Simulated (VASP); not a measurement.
# Fe (Im-3m) in VASP: a series of runs

The runs below take Fe through relaxation of cell and atoms, single point, with RPBE, r2SCAN, PBE+D4.

Program: VASP 6.6.1. These are calculated values, not measurements. Logs are shortened: lines on timing, memory, paths and dates and some standing lists are left out, and cuts for length are marked.

### Step 1. The cell of the first run

The structure is cubic, space group Im-3m (No. 229). Conventional cell: a = 2.886 Å, b = 2.886 Å, c = 2.886 Å, α = 90.00°, β = 90.00°, γ = 90.00°. Fe (site symmetry m-3m) has 14 Fe at 2.50 to 2.89 Å within 3.3 Å.

### Step 2. Relaxation of cell and atoms, RPBE, collinear spin, ferromagnetic start

INCAR

```
SYSTEM = Fe
  PREC = Accurate
  ENCUT = 600
  EDIFF = 1E-7
  ISMEAR = -1
  SIGMA = 0.02
  LREAL = .False.
  LASPH = .True.
  NELM = 200
  ALGO = Normal
  ISIF = 3
  LWAVE = .False.
  LCHARG = .False.
  ISPIN = 2
  MAGMOM = 3.5
  LORBIT = 11
  LMAXMIX = 4
  GGA = RP
  IBRION = 2
  NSW = 100
  EDIFFG = -0.1
  GGA_COMPAT = .False.
  NELMIN = 4
```

KPOINTS

```
Automatic mesh
0
Gamma
  10 10 10
  0 0 0
```

POSCAR

```
Fe
1.0
   -1.4430000000      1.4430000000      1.4430000000
    1.4430000000     -1.4430000000      1.4430000000
    1.4430000000      1.4430000000     -1.4430000000
Fe
1
Direct
    0.0000000000      0.0000000000      0.0000000000
```

Potentials or basis: VASP PAW PBE potentials, release 64 (Fe).

Run with:

```console
cat potpaw_PBE.64/Fe/POTCAR > POTCAR
mpirun -np 1 vasp_std > vasp.out
```

OUTCAR:

```text
SYSTEM = Fe
   PREC = Accurate
   ENCUT = 600
   EDIFF = 1E-7
   ISMEAR = -1
   LREAL = .False.
   LASPH = .True.
   NELM = 200
   ISIF = 3
   ISPIN = 2
   LORBIT = 11
   GGA = RP
   IBRION = 2
   NSW = 100
   EDIFFG = -0.1
   NELMIN = 4

 ion  position               nearest neighbor table
   1  0.000  0.000  0.000-

  LATTYP: Found a body centered cubic cell.
 ALAT       =     2.8860000000

  Lattice vectors:

 A1 = (  -1.4430000000,   1.4430000000,   1.4430000000)
 A2 = (   1.4430000000,  -1.4430000000,   1.4430000000)
 A3 = (   1.4430000000,   1.4430000000,  -1.4430000000)

Analysis of symmetry for initial positions (statically):
=====================================================================
 Subroutine PRICEL returns:
 Original cell was already a primitive cell.

 Routine SETGRP: Setting up the symmetry group for a
 body centered cubic supercell.

 Subroutine GETGRP returns: Found 48 space group operations
 (whereof 48 operations were pure point group operations)
 out of a pool of 48 trial point group operations.

The static configuration has the point symmetry O_h .

Analysis of symmetry for dynamics (positions and initial velocities):
=====================================================================
 Subroutine PRICEL returns:
 Original cell was already a primitive cell.

 Routine SETGRP: Setting up the symmetry group for a
 body centered cubic supercell.

 Subroutine GETGRP returns: Found 48 space group operations
 (whereof 48 operations were pure point group operations)
 out of a pool of 48 trial point group operations.

The dynamic configuration has the point symmetry O_h .

Analysis of structural, dynamic, and magnetic symmetry:
=====================================================================
 Subroutine PRICEL returns:
 Original cell was already a primitive cell.

 Routine SETGRP: Setting up the symmetry group for a
 body centered cubic supercell.

 Subroutine GETGRP returns: Found 48 space group operations
 (whereof 48 operations were pure point group operations)
 out of a pool of 48 trial point group operations.

The overall configuration has the point symmetry O_h .

 Subroutine INISYM returns: Found 48 space group operations
 (whereof 48 operations are pure point group operations),
 and found     1 'primitive' translations

----------------------------------------------------------------------------------------

                                     Primitive cell

  volume of cell :      12.0187

  direct lattice vectors                    reciprocal lattice vectors
    -1.443000000  1.443000000  1.443000000     0.000000000  0.346500347  0.346500347
     1.443000000 -1.443000000  1.443000000     0.346500347  0.000000000  0.346500347
     1.443000000  1.443000000 -1.443000000     0.346500347  0.346500347  0.000000000

  length of vectors
     2.499349315  2.499349315  2.499349315     0.490025489  0.490025489  0.490025489

  position of ions in fractional coordinates (direct lattice)
     0.000000000  0.000000000  0.000000000

  ion indices of the primitive-cell ions
   primitive index   ion index
                 1           1

----------------------------------------------------------------------------------------

 KPOINTS: Automatic mesh

Automatic generation of k-mesh.
 Grid dimensions read from file:
 generate k-points for:   10   10   10

 Generating k-lattice:

  Cartesian coordinates                     Fractional coordinates (reciprocal lattice)
     0.000000000  0.034650035  0.034650035     0.100000000  0.000000000  0.000000000
     0.034650035  0.000000000  0.034650035     0.000000000  0.100000000  0.000000000
     0.034650035  0.034650035  0.000000000     0.000000000  0.000000000  0.100000000

  Length of vectors
     0.049002549  0.049002549  0.049002549

  Shift w.r.t. Gamma in fractional coordinates (k-lattice)
     0.000000000  0.000000000  0.000000000

 Subroutine IBZKPT returns following result:
 ===========================================

 Found     47 irreducible k-points:

 Following reciprocal coordinates:
            Coordinates               Weight
  0.000000  0.000000  0.000000      1.000000
  0.100000  0.000000  0.000000     12.000000
  0.200000  0.000000  0.000000     12.000000
  0.300000  0.000000  0.000000     12.000000
  0.400000  0.000000  0.000000     12.000000
  0.500000  0.000000  0.000000      6.000000
[... 16 lines left out ...]
  0.300000  0.300000  0.100000      8.000000
 -0.300000  0.300000  0.100000     24.000000
 [... further k-points ...]
   k-points           NKPTS =     47   k-points in BZ     NKDIM =     47   number of bands    NBANDS=     10
   number of dos      NEDOS =    301   number of ions     NIONS =      1
   total plane-waves  NPLWV =   8000
   dimension x,y,z NGX =    20 NGY =   20 NGZ =   20
   dimension x,y,z NGXF=    40 NGYF=   40 NGZF=   40
   ions per type =               1
   NGX,Y,Z   is equivalent  to a cutoff of  13.30, 13.30, 13.30 a.u.
   NGXF,Y,Z  is equivalent  to a cutoff of  26.61, 26.61, 26.61 a.u.
 SYSTEM =  Fe
   PREC   = accura    normal or accurate (medium, high low for compatibility)
   ISTART =      0    job   : 0-new  1-cont  2-samecut
   ICHARG =      2    charge: 1-file 2-atom 10-const
   ISPIN  =      2    spin polarized calculation?
   LNONCOLLINEAR =      F non collinear calculations
   LSORBIT =      F    spin-orbit coupling
   LASPH  =      T    aspherical Exc in radial PAW
   ENCUT  =  600.0 eV  44.10 Ry    6.64 a.u.   4.99  4.99  4.99*2*pi/ulx,y,z
   NELM   =    200;   NELMIN=  4; NELMDL= -5     # of ELM steps
   EDIFF  = 0.1E-06   stopping-criterion for ELM
   LREAL  =      F    real-space projection
   EDIFFG = -.1E+00   stopping-criterion for IOM
   NSW    =    100    number of steps for IOM
   IBRION =      2    ionic relax: 0-MD 1-quasi-New 2-CG
   NFREE  =      1    steps in history (QN), initial steepest desc. (CG)
   ISIF   =      3    stress and relaxation
   ISYM   =      2    0-nonsym 1-usesym 2-fastsym
   POTIM  = 0.5000    time-step for ionic-motion
   TEBEG  =    0.0;   TEEND  =   0.0 temperature during run
   PSTRESS=    0.0 pullay stress
   NELECT =       8.0000    total number of electrons
   NUPDOWN=      -1.0000    fix difference up-down
   EMIN   =  10.00;   EMAX   =-10.00  energy-range for DOS
   EFERMI =   0.00;   METHOD = LEGACY
   ISMEAR =    -1;   SIGMA  =   0.02  broadening in eV -4-tet -1-fermi 0-gaus
   EFERMI_NEDOS =   21; number of points for ismear=-14 and -15
   IALGO  =     38    algorithm
   IMIX   =      4    mixing-type and parameters
     AMIX     =   0.40;   BMIX     =  1.00
     AMIX_MAG =   1.60;   BMIX_MAG =  1.00
  volume/ion in A,a.u.               =      12.02        81.11
  Fermi-wavevector in a.u.,A,eV,Ry     =   1.429394  2.701162 27.798962  2.043166
  Thomas-Fermi vector in A             =   2.549352
   LORBIT       =     11    0 simple, 1 ext, 2 COOP (PROOUT), +10 PAW based schemes
   GGA     = RP    functional components
   LHFCALC =     F    Hartree Fock is set to
   AEXX    =    0.0000 exact exchange contribution
   IVDW    =     0    specifies the selected vdW correction
   LEPSILON=     F    determine dielectric tensor
   LRPA    =     F    only Hartree local field effects (RPA)
 conjugate gradient relaxation of ions
 spin polarized calculation
  energy-cutoff  :      600.00
  volume of cell :       12.02
 maximum number of plane-waves:       418
   NGX =  9   NGY =  9   NGZ =  9

--------------------------------------- Ionic step        1  -------------------------------------------

 number of electron       7.9999995 magnetization       2.2393309

 Free energy of the ion-electron system (eV)
  ---------------------------------------------------
  ext. energy  EPLUGINS =         0.00000000
  ---------------------------------------------------
  free energy    TOTEN  =        -7.75250365 eV

  energy without entropy =       -7.75056437  energy(sigma->0) =       -7.75153401

------------------------ aborting loop because EDIFF is reached ----------------------------------------

  FORCE on cell =-STRESS in cart. coord.  units (eV):
  Direction    XX          YY          ZZ          XY          YZ          ZX
  --------------------------------------------------------------------------------------
  -------------------------------------------------------------------------------------
  Total       -0.3657450     -0.3657450     -0.3657450     -0.0000000     -0.0000000      0.0000000
  in kB      -48.7562219    -48.7562219    -48.7562219     -0.0000000     -0.0000000      0.0000000
  external PRESSURE =     -48.7562219 kB  Pullay stress =       0.0000000 kB
[... 55 lines left out ...]
  energy  without entropy=       -7.7562788816  energy(sigma->0) =       -7.75723292

--------------------------------------- Ionic step        3  -------------------------------------------

 number of electron       8.0000002 magnetization       2.1446169

 Free energy of the ion-electron system (eV)
  ---------------------------------------------------
  ext. energy  EPLUGINS =         0.00000000
  ---------------------------------------------------
  free energy    TOTEN  =        -7.76044613 eV

  energy without entropy =       -7.75855675  energy(sigma->0) =       -7.75950144

 E-fermi :   5.7018     XC(G=0): -12.9193

 val. band max:        5.6981505424   @ k =  -0.4000   0.5000   0.2000
 cond. band min:       5.7117709591   @ k =  -0.4000   0.5000   0.3000
 fundamental gap:      0.0136204168
 Fermi energy:         5.7017538773

 spin component 1

 k-point     1 :       0.0000    0.0000    0.0000
  band No.  band energies     occupation
      1      -2.5118      1.00000
      2       3.4793      1.00000
      3       3.4793      1.00000
      4       3.4793      1.00000
      5       4.6152      1.00000
      6       4.6152      1.00000
      7      30.6075      0.00000
      8      30.6075      0.00000
      9      30.6075      0.00000
     10      35.5633      0.00000
[... 287 lines left out ...]
 k-point    24 :      -0.3000    0.3000    0.1000
  band No.  band energies     occupation
      1       0.6420      1.00000
      2       3.0040      1.00000
      3       3.2225      1.00000
      4       4.3354      1.00000
      5       5.0232      1.00000
      6       5.1480      1.00000
      7      19.3755      0.00000
      8      25.2338      0.00000
      9      25.6041      0.00000
     10      31.9421      0.00000

 [... further k-points ...]

 spin component 2

 k-point     1 :       0.0000    0.0000    0.0000
  band No.  band energies     occupation
      1      -2.4461      1.00000
      2       5.3883      1.00000
      3       5.3884      1.00000
      4       5.3885      1.00000
      5       7.4463      0.00000
      6       7.4466      0.00000
      7      30.2142      0.00000
      8      30.2142      0.00000
      9      30.2142      0.00000
     10      35.6413      0.00000
[... 327 lines left out ...]
  FREE ENERGIE OF THE ION-ELECTRON SYSTEM (eV)
  ---------------------------------------------------
  free  energy   TOTEN  =        -7.7604461349 eV

  energy  without entropy=       -7.7585567510  energy(sigma->0) =       -7.75950144

 reached required accuracy - stopping structural energy minimisation

 total charge

# of ion       s       p       d       tot
------------------------------------------
    1        0.476   0.528   6.218   7.222

 magnetization (x)

# of ion       s       p       d       tot
------------------------------------------
    1       -0.018  -0.071   2.243   2.155
```

Run time: 38 s. Hardware: 1 thread of Intel Xeon 8481C, shared host; peak memory 0.14 GiB.

Results:

| Quantity | Value |
| --- | --- |
| Free energy | -7.7604 eV |
| Relaxed volume | 11.58 Å³/atom |
| Relaxed cell | a = 2.469 Å, b = 2.469 Å, c = 2.469 Å, α = 109.47°, β = 109.47°, γ = 109.47° |
| Space group after relaxing (to 0.1 Å) | Im-3m (No. 229) |
| Energy gained by relaxing | 7.9 meV/atom |
| Ionic steps | 3 |
| Pressure after relaxing | 0.2 GPa |
| Net moment | 2.14 μB per cell |
| Site moments | Fe +2.15 μB |
| Valence electrons inside the program's atomic spheres | Fe 7.22 |

The path:
| step | energy change (eV) | largest force (eV/Å) | pressure (GPa) | volume (Å³) |
| --- | --- | --- | --- | --- |
| 1 | 0.0000 | 0.0000 | -4.88 | 12.02 |
| 2 | -0.0057 | 0.0000 | 3.67 | 11.39 |
| 3 | -0.0079 | 0.0000 | 0.24 | 11.58 |

Final structure:
```cif
data_structure
_symmetry_space_group_name_H-M 'P 1'
_symmetry_Int_Tables_number 1
_cell_length_a 2.4687
_cell_length_b 2.4687
_cell_length_c 2.4687
_cell_angle_alpha 109.471
_cell_angle_beta 109.471
_cell_angle_gamma 109.471
_cell_volume 11.58
loop_
_atom_site_label
_atom_site_type_symbol
_atom_site_fract_x
_atom_site_fract_y
_atom_site_fract_z
_atom_site_occupancy
Fe1 Fe 0.00000 0.00000 0.00000 1
```

Caveat: the PAW data sets were made with another functional, which shifts forces and pressure a little.

### Step 3. Single point, r2SCAN, collinear spin, ferromagnetic start

This run uses another cell than the first one, of 11.81 Å³/atom.

POSCAR

```
Fe
1.0
   -1.4345542666      1.4345542666      1.4345542666
    1.4345542666     -1.4345542666      1.4345542666
    1.4345542666      1.4345542666     -1.4345542666
Fe
1
Direct
    0.0000000000      0.0000000000      0.0000000000
```

INCAR.step1

```
SYSTEM = Fe
PREC = Accurate
ENCUT = 660
ISMEAR = -1
SIGMA = 0.02
LREAL = .FALSE.
LASPH = .TRUE.
NELM = 200
ISPIN = 2
MAGMOM = 3.5
LMAXMIX = 4
NBANDS = 14
GGA = PE
ALGO = Normal
EDIFF = 1E-5
LWAVE = .TRUE.
LCHARG = .FALSE.
GGA_COMPAT = .FALSE.
```

INCAR.step2

```
SYSTEM = Fe
PREC = Accurate
ENCUT = 660
EDIFF = 1E-6
ISMEAR = -1
SIGMA = 0.02
LREAL = .FALSE.
LASPH = .TRUE.
NELM = 200
ALGO = Normal
ISIF = 2
LWAVE = .FALSE.
LCHARG = .FALSE.
ISPIN = 2
MAGMOM = 3.5
LORBIT = 11
LMAXMIX = 4
METAGGA = R2SCAN
LMIXTAU = .TRUE.
NBANDS = 14
ISTART = 1
GGA_COMPAT = .FALSE.
```

KPOINTS

```
Automatic mesh
0
G
  10 10 10
  0 0 0
```

Potentials or basis: VASP PAW PBE potentials, release 64 (Fe).

Run with:

```console
cat potpaw_PBE.64/Fe/POTCAR > POTCAR
cp INCAR.step1 INCAR
mpirun -np 1 vasp_std > vasp.out
cp INCAR.step2 INCAR
mpirun -np 1 vasp_std > vasp.out
```

Run time: 2.1 min. Hardware: 1 thread of Intel Xeon 8481C, shared host; peak memory 0.16 GiB.

Results (log left out):

- Free energy: -14.3584 eV
- Pressure: -0.4 GPa
- Net moment: 2.67 μB per cell
- Site moments: Fe +2.74 μB
- Valence electrons inside the program's atomic spheres: Fe 7.19

Levels at points of the mesh, in eV from the Fermi level:
Spin up:
```csv
k point,band 1,band 2,band 3,band 4,band 5,band 6,band 7,band 8,band 9,band 10
"(0.00, 0.00, 0.00)",-8.54,-3.14,-3.14,-3.14,-1.93,-1.93,25.54,25.54,25.54,30.36
"(0.50, 0.00, 0.00)",-5.41,-4.13,-1.90,-1.77,-0.63,0.50,6.78,18.70,20.10,23.28
"(0.50, 0.50, 0.50)",-5.35,-5.35,-0.88,-0.88,-0.88,9.86,9.86,9.86,15.41,15.41
```
Spin down:
| k point | band 1 | band 2 | band 3 | band 4 | band 5 | band 6 | band 7 |
| --- | --- | --- | --- | --- | --- | --- | --- |
| (0.00, 0.00, 0.00) | -9.17 | 0.32 | 0.32 | 0.32 | 2.50 | 2.50 | 25.18 |
| (0.50, 0.00, 0.00) | -3.54 | -1.09 | -0.07 | 2.34 | 2.79 | 3.36 | 9.09 |
| (0.50, 0.50, 0.50) | -2.72 | -2.72 | 3.05 | 3.05 | 3.05 | 10.21 | 10.21 |

Caveat: the PAW data sets were made with another functional, which shifts forces and pressure a little.

### Step 4. Single point, PBE+D4, collinear spin, ferromagnetic start

This run uses another cell than the first one, of 11.08 Å³/atom.

INCAR

```
SYSTEM = Fe
PREC     = Accurate       ! precision mode
ENCUT    = 600            ! plane-wave cutoff, eV
EDIFF    = 1E-6           ! SCF threshold, eV
ISMEAR   = -1             ! smearing method
SIGMA    = 0.02           ! smearing width, eV
LREAL    = .FALSE.        ! projectors in reciprocal space
LASPH    = .TRUE.         ! aspherical terms in the spheres
NELM     = 200            ! most SCF steps
ALGO     = Normal         ! electronic algorithm
ISIF     = 2              ! what is computed and relaxed
LWAVE    = .FALSE.        ! write WAVECAR
LCHARG   = .FALSE.        ! write CHGCAR
ISPIN    = 2              ! spin polarisation
MAGMOM   = 3.5            ! initial moments
LORBIT   = 11             ! projections on sites
LMAXMIX  = 4              ! l up to which the mixer works
GGA      = PE             ! functional
IVDW     = 13             ! dispersion correction
NBANDS   = 14             ! bands
GGA_COMPAT= .FALSE.
```

KPOINTS

```
regular mesh
0
G
  10 10 10
  0 0 0
```

POSCAR

```
Fe
1.0
   -1.4042976491      1.4042976491      1.4042976491
    1.4042976491     -1.4042976491      1.4042976491
    1.4042976491      1.4042976491     -1.4042976491
Fe
1
Direct
    0.0000000000      0.0000000000      0.0000000000
```

Run with:

```console
cat potpaw_PBE.64/Fe/POTCAR > POTCAR
mpirun -np 1 vasp_std > vasp.out
```

It took 39 s on 1 thread of Intel Xeon 8481C, shared host; peak memory 0.13 GiB.

The run converged. Its results:

| Property | Result |
| --- | --- |
| Free energy | -8.6074 eV |
| Pressure | -0.6 GPa |
| Net moment | 2.13 μB per cell |
| Site moments | Fe +2.13 μB |
| Valence electrons inside the program's atomic spheres | Fe 7.32 |
| Dispersion energy per atom | -0.362 eV |

Levels at points of the mesh, in eV from the Fermi level:
Spin up:
| k point | band 3 | band 4 | band 5 | band 6 | band 7 | band 8 |
| --- | --- | --- | --- | --- | --- | --- |
| (0.00, 0.00, 0.00) | -2.39 | -2.39 | -1.13 | -1.13 | 25.25 | 25.25 |
| (0.50, 0.00, 0.00) | -1.05 | -0.93 | 0.41 | 0.49 | 7.56 | 18.56 |
| (0.50, 0.50, 0.50) | 0.12 | 0.12 | 0.12 | 10.09 | 10.09 | 10.09 |
Spin down:
```csv
k point,band 1,band 2,band 3,band 4,band 5,band 6,band 7,band 8
"(0.00, 0.00, 0.00)",-8.46,-0.53,-0.53,-0.53,1.58,1.58,24.98,24.98
"(0.50, 0.00, 0.00)",-3.85,-1.85,0.58,1.44,1.85,2.57,8.89,18.59
"(0.50, 0.50, 0.50)",-3.25,-3.25,2.26,2.26,2.26,10.35,10.35,10.35
```

### Step 5. Summary

```tsv
task	level	cell	cutoff (eV)	gap on the mesh (eV)	pressure (GPa)	moment (μB)
relaxation of cell and atoms	RPBE	relaxed from a = 2.499 Å, angles 109.5°, 1 atom	600	none	0.2	2.14
single point	r2SCAN	a = 2.485 Å, angles 109.5°, 1 atom	660	none	-0.4	2.67
single point	PBE+D4	a = 2.432 Å, angles 109.5°, 1 atom	600	none	-0.6	2.13
```

Alike in all rows: potentials or basis VASP PAW PBE potentials, release 64 (Fe); spin collinear, ferromagnetic start; k mesh 10 × 10 × 10; smearing fermi-dirac 0.02 eV.

Caveats: the PAW data sets were made with another functional, which shifts forces and pressure a little (at least some runs).

Total energies depend on the potentials used, so only differences within one code and one set of settings carry meaning.

The gap in the log of VASP goes by the Fermi energy; the results here count the filled bands.